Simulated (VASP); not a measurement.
Crystal: Cu2O.

```xyz
3
Lattice="0.0000 2.4210 2.4210 2.4210 0.0000 2.4210 2.4210 2.4210 0.0000" Properties=species:S:1:pos:R:3 pbc="T T T"
O     0.0000    0.0000    0.0000
Cu    1.2105    1.2105    1.2105
Cu    3.6315    3.6315    3.6315
```

This cell differs from its parent crystal: strain -4.9%.

Base run:

| Quantity | Value |
| --- | --- |
| Program | VASP 6.6.1 |
| Functional | r2SCAN |
| Potentials or basis | VASP PAW PBE potentials, release 64 (O, Cu) |
| Cutoff | 660 eV |
| k mesh | 8 × 8 × 8 |
| Occupations | fermi-dirac, width 0.02 eV |
| Spin | no spin polarisation |

Its results: band gap on the k mesh zero (bands 14 and 15 overlap by 0.11 eV); pressure 30.8 GPa.

Task: The run is repeated on the same cell with these changes: functional from r2SCAN to PBE; cutoff from 660 eV to 600 eV. What comes out?

Result: Band gap on the k mesh zero (bands 14 and 15 overlap by 0.10 eV); pressure 37.7 GPa.

Caveats: the cell stands under pressure; the PAW data sets were made with another functional, which shifts forces and pressure a little (at least some runs).

Wall-clock times with 3 atoms in the input: PBE single point, 16 s; r2SCAN single point, 88 s. They ran on one MPI rank of Intel Xeon Platinum 8488C (Sapphire Rapids). Launch command: `mpirun -np 1 vasp_std > vasp.out`. Each time covers all that its run computed. The hosts were shared, so the times are rough.
